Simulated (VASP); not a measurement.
Here is a VASP 6.6.1 calculation.

INCAR

```
ALGO = Normal ; EDIFF = 1E-6
ENCUT = 500 ; GGA = PS
GGA_COMPAT = False ; ISIF = 2
ISMEAR = 0 ; LASPH = True
LCHARG = False ; LREAL = False
LWAVE = False ; NBANDS = 15
NELM = 120 ; PREC = Accurate
SIGMA = 0.05
```

The input KPOINTS:

```
k-points
0
Gamma
  4 4 4
```

The input POSCAR:

```
FrBr
1.0
    0.0000000000      3.7543577483      3.7543577483
    3.7543577483      0.0000000000      3.7543577483
    3.7543577483      3.7543577483      0.0000000000
Fr Br
1 1
Direct
    0.5000000000      0.5000000000      0.5000000000
    0.0000000000      0.0000000000      0.0000000000
```

Potentials or basis: VASP PAW PBE potentials, release 64 (Fr_sv, Br).

Run with:

```console
$ cat potpaw_PBE.64/Fr_sv/POTCAR potpaw_PBE.64/Br/POTCAR > POTCAR
$ mpirun -np 1 vasp_std > vasp.out
```

(1) Estimate the pressure.

(2) Predict the band gap on the k mesh.

Results:

(1) -0.7 GPa.

(2) 3.74 eV (least direct gap 3.76 eV).

Caveat: the PAW data sets were made with another functional, which shifts forces and pressure a little; spin-orbit coupling is left out, which moves the levels of the heavy elements.

The PBEsol single point behind this (2 atoms in its input) took 8.7 s of wall time on one MPI rank of Intel Xeon 6975P-C (Granite Rapids). The host was shared with other jobs.
